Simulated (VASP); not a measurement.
Here is a VASP 6.6.1 calculation.

File INCAR:

```
  ALGO = Normal
  EDIFF = 1E-7
  EDIFFG = -0.004
  ENCUT = 500
  GGA = PS
  GGA_COMPAT = F
  IBRION = 2
  ISIF = 3
  ISMEAR = 0
  IVDW = 13
  LASPH = T
  LCHARG = F
  LREAL = F
  LWAVE = F
  NELM = 120
  NELMIN = 4
  NSW = 70
  PREC = Accurate
  PSTRESS = 4000.0
  SIGMA = 0.1
```

Contents of KPOINTS:

```
k-points
0
Gamma
  24 24 24
```

The input POSCAR:

```
P
1.0
   -1.1636578250      1.1636578250      1.1636578250
    1.1636578250     -1.1636578250      1.1636578250
    1.1636578250      1.1636578250     -1.1636578250
P
1
Direct
    0.0000000000      0.0000000000      0.0000000000
```

Potentials or basis: VASP PAW PBE potentials, release 64 (P).

Command:

```console
$ cat potpaw_PBE.64/P/POTCAR > POTCAR
$ mpirun -np 1 vasp_std > vasp.out
```

Task: Predict the relaxed volume.

Result: 6.29 Å³/atom.

Task: Predict the band gap on the k mesh.

Result: Zero (an odd number of electrons rules out a gap without spin polarisation).

Step by step:
| step | energy change (eV) | largest force (eV/Å) | pressure (GPa) | volume (Å³) |
| --- | --- | --- | --- | --- |
| 1 | 0.0000 | 0.0000 | 397.74 | 6.30 |
| 2 | 0.2045 | 0.0000 | 415.37 | 6.22 |
| 3 | 0.0257 | 0.0000 | 399.96 | 6.29 |

Caveat: the cell is relaxed towards a set pressure, so the run minimises the enthalpy, not the energy; the PAW data sets were made with another functional, which shifts forces and pressure a little; an odd number of electrons without spin polarisation forces a metal; a magnetic or distorted state may lie lower.

Cost: the PBEsol+D4 cell relaxation behind this took 34 s of wall time on one MPI rank of AMD EPYC 7R43 (Zen 3). The host was shared with other jobs.
